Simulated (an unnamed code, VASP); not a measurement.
AlNi3: VASP beside the unnamed code

INCAR

```
SYSTEM = AlNi3
PREC = Accurate ; ENCUT = 520
EDIFF = 1E-6 ; ISMEAR = 0
SIGMA = 0.15 ; LREAL = .FALSE.
LASPH = .TRUE. ; NELM = 100
ALGO = Fast ; ISIF = 2
LWAVE = .FALSE. ; LCHARG = .FALSE.
GGA = PS ; NBANDS = 24
```

The input KPOINTS:

```
Automatic mesh
0
G
  14 14 14
  0 0 0
```

The input POSCAR:

```
AlNi3
1.0
    0.1337054357      2.7901048207      2.7901048207
    2.7901048207      0.1337054357      2.7901048207
    2.7901048207      2.7901048207      0.1337054357
Al Ni
1 3
Direct
    0.5000000000      0.5000000000      0.5000000000
    0.2500000000      0.2500000000      0.2500000000
    0.0000000000      0.0000000000      0.0000000000
    0.7500000000      0.7500000000      0.7500000000
```

Input for the unnamed code:

```yaml
crystal:
  lattice:
    - [0.1337054357, 2.7901048207, 2.7901048207]
    - [2.7901048207, 0.1337054357, 2.7901048207]
    - [2.7901048207, 2.7901048207, 0.1337054357]
  atoms:
    - { symbol: Al, position: [0.5, 0.5, 0.5] }
    - { symbol: Ni, position: [0.25, 0.25, 0.25] }
    - { symbol: Ni, position: [0.0, 0.0, 0.0] }
    - { symbol: Ni, position: [0.75, 0.75, 0.75] }
basis:
  ecutwfc: 520.0
kpoints:
  mp_grid: { grid: [14, 14, 14] }
hamiltonian:
  xc: pbesol
  pseudopotentials: { kind: paw, paw: { folder: soft_1 } }
scf:
  occupations: { method: gaussian, width: 0.15 }
output:
  forces: true
  stress: true
  eigenvalues: true
```

Alike in both runs: task single point; functional PBEsol; k mesh 14 × 14 × 14; occupations gaussian, width 0.15 eV; no spin polarisation.

|  | VASP | unnamed code |
| --- | --- | --- |
| version | VASP 6.6.1 | unnamed code |
| potentials or method | VASP PAW PBE potentials, release 64 (Al, Ni) | scalar-relativistic, plane waves, PAW |
| plane-wave cutoff (eV) | 520 | 520 |
| valence electrons in the cell | 33 | 57 |

|  | VASP | unnamed code | unnamed code less VASP |
| --- | --- | --- | --- |
| gap on the k mesh at the Fermi level (eV) | none | none | - |
| pressure (GPa) | 21.6 | 21.7 | +0.07 |
| traceless stress, the component that is largest in VASP (GPa) | -8.39 | -8.45 | -0.061 |
| rms of the force components (eV/Å) | 0.042 | 0.046 | +0.0041 |

VASP's potentials were made for PBE, not for PBEsol, and the unnamed code warns of the same on its side. Atom by atom the forces differ by 0.004 eV/Å (rms over components). A gap of «none» marks a metal or a gap that the smearing closes. The functional is the same, so the differences come from potentials, cutoffs and numerics. VASP's potentials hold 33 valence electrons a cell and the unnamed code's 57, so a difference there can come from the potentials and not from the codes.

Run times:

|  | VASP | unnamed code |
| --- | --- | --- |
| wall time | not given | 8.8 s |
| run on | 1 core | 4 threads |
| processor | Intel Xeon 6975P-C (Granite Rapids) | AMD EPYC 7R43 (Zen 3) |
| launch command | `mpirun -np 1 vasp_std > vasp.out` | `dft run input.yaml --threads 4 --pin off --max-ram 8192MiB --backend cpu --events-out ev --progress --plain --runs-dir out` |

Each time is that of a single run on a shared host, so it is rough. A time includes anything else that the run computed. The unnamed code was a development build. These times show the scale of the cost.
